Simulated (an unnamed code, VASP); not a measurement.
One calculation of Sn, two programs

```xyz
2
Lattice="0.0000 3.2694 3.2694 3.2694 0.0000 3.2694 3.2694 3.2694 0.0000" Properties=species:S:1:pos:R:3 pbc="T T T"
Sn    4.9040    4.9040    4.9040
Sn    3.2694    3.2694    3.2694
```

Alike in both runs: task single point; functional PBE; k mesh 6 × 6 × 6; occupations gaussian, width 0.05 eV; no spin polarisation.

```csv
,VASP,unnamed code
version,VASP 6.6.1,unnamed code
potentials or method,"VASP PAW PBE potentials, release 64 (Sn_d)","scalar-relativistic, plane waves, PAW"
plane-wave cutoff (eV),500,600
valence electrons in the cell,28,28
```

|  | VASP | unnamed code | unnamed code less VASP |
| --- | --- | --- | --- |
| pressure (GPa) | 2.2 | 2.2 | +0.03 |

With one functional, cell and mesh, what is left measures potentials, basis and numerics.
